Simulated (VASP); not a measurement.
Set up this calculation in VASP 6.6.1, as the native input.

| Quantity | Value |
| --- | --- |
| Task | single point |
| Functional | PBEsol |
| Potentials or basis | VASP PAW PBE potentials, release 64 (Cu, Al) |
| Cutoff | 520 eV |
| k mesh | 10 × 10 × 4 |
| Occupations | fermi-dirac, width 0.05 eV |
| Spin | no spin polarisation |
| Dipole correction | no |
| Further INCAR settings | ALGO = Fast; EDIFF = 1e-06; NBANDS = 18 |

The structure of Al3Cu lies in POSCAR:

```
Al3Cu
1.0
    2.7784054294      0.0000000000      0.0000000000
    0.0000000000      2.7784054294      0.0000000000
    0.0000000000      0.0000000000      7.5134034100
Cu Al
1 3
Direct
   -0.0095260000      0.0067810000     -0.0042260000
    0.4950120000      0.4991830000      0.7718730000
    0.5002860000      0.4999770000      0.2306830000
    0.0044660000     -0.0056050000      0.4977400000
```

This cell differs from its parent crystal: atoms moved at random.

These files were run (other wordings do the same):

INCAR

```
ALGO = Fast
EDIFF = 1E-6
ENCUT = 520
GGA = PS
ISIF = 2
ISMEAR = -1
LASPH = T
LCHARG = F
LREAL = F
LWAVE = F
NBANDS = 18
NELM = 60
PREC = Accurate
SIGMA = 0.05
```

KPOINTS

```
k-points
0
Gamma
  10 10 4
```

Potentials or basis: VASP PAW PBE potentials, release 64 (Cu, Al).

Launch:

```console
$ cat potpaw_PBE.64/Cu/POTCAR potpaw_PBE.64/Al/POTCAR > POTCAR
$ mpirun -np 1 vasp_std > vasp.out
```

It gave:

- Pressure: 1.2 GPa
- Largest force: 0.559 eV/Å
- Band gap on the k mesh: zero (band 10 reaches 12.88 eV, above the bottom of band 11 at 6.76 eV)

Caveat: the cell differs from its parent crystal (atoms moved at random); the PAW data sets were made with another functional, which shifts forces and pressure a little.

It took 90 s on 1 thread of Intel(R) Xeon(R) 6975P-C (Granite Rapids), with other jobs on the host, peak memory 0.32 GiB.
